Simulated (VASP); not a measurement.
Write the native input for VASP 6.6.1 that does the following.

```
Task                   : single point
Functional             : r2SCAN
Potentials or basis    : VASP PAW PBE potentials, release 64 (B, Bi_d)
Cutoff                 : 550 eV
k mesh                 : 8 × 8 × 8
Occupations            : gaussian, width 0.01 eV
Spin                   : no spin polarisation
Dipole correction      : no
Further INCAR settings : ALGO = Normal; EDIFF = 1e-06; NBANDS = 16
```

BiB:

```
B Bi
1.0
     0.00000    2.75860    2.73634
     2.75860    0.00000    2.73634
     2.75860    2.75860    0.00000
B Bi
1 1
Direct
  0.00000 0.00000 0.00000
  0.25000 0.25000 0.25000
```

This cell differs from its parent crystal: epitaxial xy strain +0.5%.

These files were run (other wordings do the same):

POSCAR

```
BiB
1.0
    0.0000000000      2.7585988420      2.7363397299
    2.7585988420      0.0000000000      2.7363397299
    2.7585988420      2.7585988420      0.0000000000
B Bi
1 1
Direct
    0.0000000000      0.0000000000      0.0000000000
    0.2500000000      0.2500000000      0.2500000000
```

INCAR.step1

```
PREC     = Accurate       # precision mode
ENCUT    = 550            # plane-wave cutoff, eV
ISMEAR   = 0              # smearing method
SIGMA    = 0.01           # smearing width, eV
LREAL    = False          # projectors in reciprocal space
LASPH    = True           # aspherical terms in the spheres
NELM     = 120            # most SCF steps
NBANDS   = 16             # bands
GGA      = PE             # functional
ALGO     = Normal         # electronic algorithm
EDIFF    = 1E-5           # SCF threshold, eV
LWAVE    = True           # write WAVECAR
LCHARG   = False          # write CHGCAR
GGA_COMPAT= False
```

INCAR.step2

```
PREC     = Accurate       # precision mode
ENCUT    = 550            # plane-wave cutoff, eV
EDIFF    = 1E-6           # SCF threshold, eV
ISMEAR   = 0              # smearing method
SIGMA    = 0.01           # smearing width, eV
LREAL    = False          # projectors in reciprocal space
LASPH    = True           # aspherical terms in the spheres
NELM     = 120            # most SCF steps
ALGO     = Normal         # electronic algorithm
ISIF     = 2              # what is computed and relaxed
LWAVE    = False          # write WAVECAR
LCHARG   = False          # write CHGCAR
METAGGA  = R2SCAN         # meta-GGA
LMIXTAU  = True         
NBANDS   = 16             # bands
ISTART   = 1            
GGA_COMPAT= False
```

KPOINTS

```
Automatic mesh
0
Gamma
  8 8 8
```

Potentials or basis: VASP PAW PBE potentials, release 64 (B, Bi_d).

Run with:

```bash
$ cat potpaw_PBE.64/B/POTCAR potpaw_PBE.64/Bi_d/POTCAR > POTCAR
$ cp INCAR.step1 INCAR
$ mpirun -np 1 vasp_std > vasp.out
$ cp INCAR.step2 INCAR
$ mpirun -np 1 vasp_std > vasp.out
```

Results of the run:

The pressure is -0.6 GPa. The band gap on the k mesh is 0.29 eV.

Caveat: the cell differs from its parent crystal (epitaxial xy strain +0.5%); the structure was generated, so it needn't be the stable form of BiB; the PAW data sets were made with another functional, which shifts forces and pressure a little; spin-orbit coupling is left out, which moves the levels of the heavy elements.

It took 2.8 min on 1 thread of Intel Xeon 8481C, on a shared host, peak memory 0.19 GiB.
